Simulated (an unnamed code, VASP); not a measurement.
Cu: VASP beside the unnamed code

File INCAR:

```
ALGO = Fast
EDIFF = 1E-7
ENCUT = 520
GGA = PE
ISIF = 2
ISMEAR = 0
LASPH = T
LCHARG = F
LREAL = F
LWAVE = F
NBANDS = 18
NELM = 80
PREC = Accurate
SIGMA = 0.15
```

The input KPOINTS:

```
k-points
0
Gamma
  20 20 20
```

POSCAR

```
Cu
1.0
    1.2863161158     -4.1860332633      0.0000000000
    1.2863161158      4.1860332633      0.0000000000
    0.0000000000      0.0000000000      2.6109830057
Cu
2
Direct
    0.1340351705      0.8659648295      0.2500000000
    0.8659648295      0.1340351705      0.7500000000
```

Input for the unnamed code:

```yaml
crystal:
  lattice:
    - [1.2863161158, -4.1860332633, 0.0]
    - [1.2863161158, 4.1860332633, 0.0]
    - [0.0, 0.0, 2.6109830057]
  atoms:
    - { symbol: Cu, position: [0.1340351705, 0.8659648295, 0.25] }
    - { symbol: Cu, position: [0.8659648295, 0.1340351705, 0.75] }
basis:
  ecutwfc: 520.0
kpoints:
  mp_grid: { grid: [20, 20, 20] }
hamiltonian:
  xc: pbe
  pseudopotentials: { kind: paw, paw: { folder: soft_1 } }
scf:
  occupations: { method: gaussian, width: 0.15 }
output:
  forces: true
  stress: true
  eigenvalues: true
  write_density: true
  write_potential: true
  elf: true
  volumetric_format: npy
```

Change from the starting cell: volume 14.059 Å^3 an atom, stretch along a over the lengths across it, relative to the relaxed cell 1.0000.

Alike in both runs: task single point; functional PBE; k mesh 20 × 20 × 20; occupations gaussian, width 0.15 eV; no spin polarisation.

```csv
,VASP,unnamed code
version,VASP 6.6.1,unnamed code
potentials or method,"VASP PAW PBE potentials, release 64 (Cu)","scalar-relativistic, plane waves, PAW"
plane-wave cutoff (eV),520,520
valence electrons in the cell,22,38
```

```tsv
	VASP	unnamed code	unnamed code less VASP
gap on the k mesh at the Fermi level (eV)	none	none	-
pressure (GPa)	-10.2	-10.9	-0.64
traceless stress, the component that is largest in VASP (GPa)	0.61	0.70	+0.088
rms of the force components (eV/Å)	0.061	0.064	+0.0022
```

Atom by atom the forces differ by 0.002 eV/Å (rms over components). A gap of «none» marks a metal or a gap that the smearing closes. With one functional, cell and mesh, what is left measures potentials, basis and numerics. VASP's potentials hold 22 valence electrons a cell and the unnamed code's 38, so a difference there can come from the potentials and not from the codes.

Time and hardware:

|  | VASP | unnamed code |
| --- | --- | --- |
| wall time | not given | 40 s |
| run on | 1 core | 2 threads |
| processor | Intel Xeon Platinum 8259CL (Skylake/Cascade Lake) | Arm Neoverse V1 |
| launch command | `mpirun -np 1 vasp_std > vasp.out` | `dft run input.yaml --threads 2 --pin off --max-ram 4096MiB --backend cpu --events-out ev --progress --plain --runs-dir out` |

Each time is that of a single run on a shared host, so it is rough. A run may also have computed things that aren't shown. The unnamed code was a development build. These times show the scale of the cost.
